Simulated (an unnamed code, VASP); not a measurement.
Na: VASP beside the unnamed code

The input INCAR:

```
SYSTEM = Na
  PREC = Accurate
  ENCUT = 520
  EDIFF = 1E-7
  ISMEAR = 0
  SIGMA = 0.15
  LREAL = .FALSE.
  LASPH = .TRUE.
  NELM = 80
  ALGO = Fast
  ISIF = 2
  LWAVE = .FALSE.
  LCHARG = .FALSE.
  GGA = PS
  NBANDS = 14
```

Contents of KPOINTS:

```
Automatic mesh
0
G
  12 12 10
  0 0 0
```

The input POSCAR:

```
Na
1.0
    0.0000000000     -3.6339653128      0.0000000000
   -3.6339653128      0.0000000000      0.0000000000
    0.0000000000      0.0000000000     -5.0935792181
Na
2
Direct
    0.5000000000      0.6094671979      0.5000000000
    0.0000000000     -0.1094671979      0.0000000000
```

Input for the unnamed code:

```yaml
crystal:
  lattice:
    - [0.0, -3.6339653128, 0.0]
    - [-3.6339653128, 0.0, 0.0]
    - [0.0, 0.0, -5.0935792181]
  atoms:
    - { symbol: Na, position: [0.5, 0.6094671979, 0.5] }
    - { symbol: Na, position: [0.0, -0.1094671979, 0.0] }
basis:
  ecutwfc: 520.0
kpoints:
  mp_grid: { grid: [12, 12, 10] }
hamiltonian:
  xc: pbesol
scf:
  occupations: { method: gaussian, width: 0.15 }
output:
  forces: true
  stress: true
  eigenvalues: true
```

Change from the starting cell: mode 4 frozen in at -0.408 Å, equal normal strain along x, y and z -0.0250.

Alike in both runs: task single point; functional PBEsol; k mesh 12 × 12 × 10; occupations gaussian, width 0.15 eV; no spin polarisation.

|  | VASP | unnamed code |
| --- | --- | --- |
| version | VASP 6.6.1 | unnamed code |
| potentials or method | VASP PAW PBE potentials, release 64 (Na_pv) | scalar-relativistic, plane waves, PAW |
| plane-wave cutoff (eV) | 520 | 520 |
| valence electrons in the cell | 14 | 18 |

|  | VASP | unnamed code | unnamed code less VASP |
| --- | --- | --- | --- |
| gap on the k mesh at the Fermi level (eV) | none | none | - |
| pressure (GPa) | 1.1 | 1.1 | -0.04 |
| traceless stress, the component that is largest in VASP (GPa) | -1.24 | -1.24 | +0.003 |
| rms of the force components (eV/Å) | 0.155 | 0.154 | -0.0009 |

VASP's potentials were made for PBE, not for PBEsol. Atom by atom the forces differ by 0.001 eV/Å (rms over components). A gap of «none» marks a metal or a gap that the smearing closes. With one functional, cell and mesh, what is left measures potentials, basis and numerics. VASP's potentials hold 14 valence electrons a cell and the unnamed code's 18, so a difference there can come from the potentials and not from the codes.

Run times:

- unnamed code: 15 s of wall time on 1 thread of an Arm Neoverse V1, started by `dft run input.yaml --threads 1 --pin off --max-ram 2048MiB --backend cpu --events-out ev --progress --plain --runs-dir out`.

Each time is that of a single run on a shared host, so it is rough. A run may also have computed things that aren't shown. The unnamed code was a development build. These times show the scale of the cost.
